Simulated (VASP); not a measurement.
Set up this calculation in VASP 6.6.1, as the native input.

```yaml
Task: single point
Functional: LDA
Potentials_or_basis: VASP PAW LDA potentials, release 64 (Sr_sv, Ti_sv, O)
Cutoff: 600 eV
k_mesh: 8 × 8 × 8
Occupations: gaussian, width 0.02 eV
Spin: no spin polarisation
Dipole_correction: no
Further_INCAR_settings: ALGO = Normal; EDIFF = 1e-06; NBANDS = 28
```

The structure of SrTiO3 lies in POSCAR:

```
SrTiO3
1.0
    3.8547969390      0.0000000000      0.0000000000
    0.0000000000      3.8547969390      0.0000000000
    0.0000000000      0.0000000000      3.8547969390
Sr Ti O
1 1 3
Direct
    0.0000000000      0.0000000000      0.0000000000
    0.5000000000      0.5000000000      0.5000000000
    0.5000000000      0.5000000000      0.0000000000
    0.0000000000      0.5000000000      0.5000000000
    0.5000000000      0.0000000000      0.5000000000
```

These files were run (other wordings do the same):

INCAR

```
ALGO = Normal
EDIFF = 1E-6
ENCUT = 600
GGA = CA
GGA_COMPAT = F
ISIF = 2
ISMEAR = 0
LASPH = T
LCHARG = F
LREAL = F
LWAVE = F
NBANDS = 28
NELM = 120
PREC = Accurate
SIGMA = 0.02
```

KPOINTS

```
k-points
0
Gamma
  8 8 8
```

Potentials or basis: VASP PAW LDA potentials, release 64 (Sr_sv, Ti_sv, O).

Run with:

```bash
$ cat potpaw_LDA.64/Sr_sv/POTCAR potpaw_LDA.64/Ti_sv/POTCAR potpaw_LDA.64/O/POTCAR > POTCAR
$ mpirun -np 1 vasp_std > vasp.out
```

Results of the run:

```
Pressure               : 0.8 GPa
Band gap on the k mesh : 1.82 eV (least direct gap 2.15 eV)
```

It took 40 s on 1 thread of Intel(R) Xeon(R) Processor (Emerald Rapids), on a shared host, peak memory 0.2 GiB.
